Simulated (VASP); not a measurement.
Set up this calculation in VASP 6.6.1, as the native input.

```
Task                   : single point
Functional             : PBEsol
Potentials or basis    : VASP PAW PBE potentials, release 64 (Y_sv, P)
Cutoff                 : 520 eV
k mesh                 : 6 × 6 × 4
Occupations            : gaussian, width 0.1 eV
Spin                   : no spin polarisation
Dipole correction      : no
Further INCAR settings : ALGO = Normal; EDIFF = 1e-07; NBANDS = 18
```

The structure of YP2 lies in POSCAR:

```
YP2
1.0
    1.6001678229     -2.8124928689      0.0000000000
    1.6001678229      2.8124928689      0.0000000000
    0.0000000000      0.0000000000      6.7608288625
Y P
1 2
Direct
    0.0000000000      0.0000000000      0.0000000000
    0.5000000000      0.0000000000      0.6330295445
    0.0000000000      0.5000000000      0.3669704555
```

This cell differs from its parent crystal: Sb replaced by P, lengths x 0.918, strained.

These files were run (other wordings do the same):

INCAR

```
SYSTEM = YP2
PREC = Accurate
ENCUT = 520
EDIFF = 1E-7
ISMEAR = 0
SIGMA = 0.1
LREAL = .False.
LASPH = .True.
NELM = 100
ALGO = Normal
ISIF = 2
LWAVE = .False.
LCHARG = .True.
GGA = PS
LELF = .True.
LVHAR = .True.
NBANDS = 18
```

KPOINTS

```
regular mesh
0
Gamma
  6 6 4
  0 0 0
```

Potentials or basis: VASP PAW PBE potentials, release 64 (Y_sv, P).

Command:

```sh
$ cat potpaw_PBE.64/Y_sv/POTCAR potpaw_PBE.64/P/POTCAR > POTCAR
$ mpirun -np 1 vasp_std > vasp.out
```

Results of the run:

| Item | Value |
| --- | --- |
| Pressure | -6.6 GPa |
| Largest force | 0.698 eV/Å |
| Band gap on the k mesh | zero (an odd number of electrons rules out a gap without spin polarisation) |

Caveat: the k points lie up to 0.38 Å⁻¹ apart, too coarse for converged energies and pressures of a metal; the cell differs from its parent crystal (Sb replaced by P, lengths x 0.918, strained); the PAW data sets were made with another functional, which shifts forces and pressure a little; an odd number of electrons without spin polarisation forces a metal; a magnetic or distorted state may lie lower.

Run time: 30 s on 1 thread of Intel(R) Xeon(R) Platinum 8124M CPU @ 3.00GHz (Skylake/Cascade Lake), on a shared host, peak memory 0.21 GiB.
